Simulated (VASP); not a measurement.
C, 2 atoms in the cell. It takes space group Fd-3m (No. 227, cubic). The conventional cell has a = 3.565 Å, b = 3.565 Å, c = 3.565 Å, α = 90.00°, β = 90.00°, γ = 90.00°. Within 2.1 Å of C (site symmetry -43m) lie 4 C at 1.54 Å. 

```yaml
Program: VASP 6.6.1
Task: single point
Functional: PBE
Potentials_or_basis: VASP PAW PBE potentials, release 64 (C)
Cutoff: 600 eV
k_mesh: 18 × 18 × 18
Occupations: gaussian, width 0.02 eV
Spin: no spin polarisation
Dipole_correction: no
Further_INCAR_settings: ALGO = Normal; EDIFF = 1e-06; NBANDS = 11
```

Potentials or basis: VASP PAW PBE potentials, release 64 (C).

The run is started by

```sh
$ cat potpaw_PBE.64/C/POTCAR > POTCAR
$ mpirun -np 1 vasp_std > vasp.out
```

Hardware: 1 thread of Intel Xeon 8481C, with other jobs on the host.

Task: How long does it take, and how much memory?

Result: Wall time 11 s on 1 thread of Intel Xeon 8481C, with other jobs on the host, peak memory 0.13 GiB. Counts: scf iterations 11, k points 195.
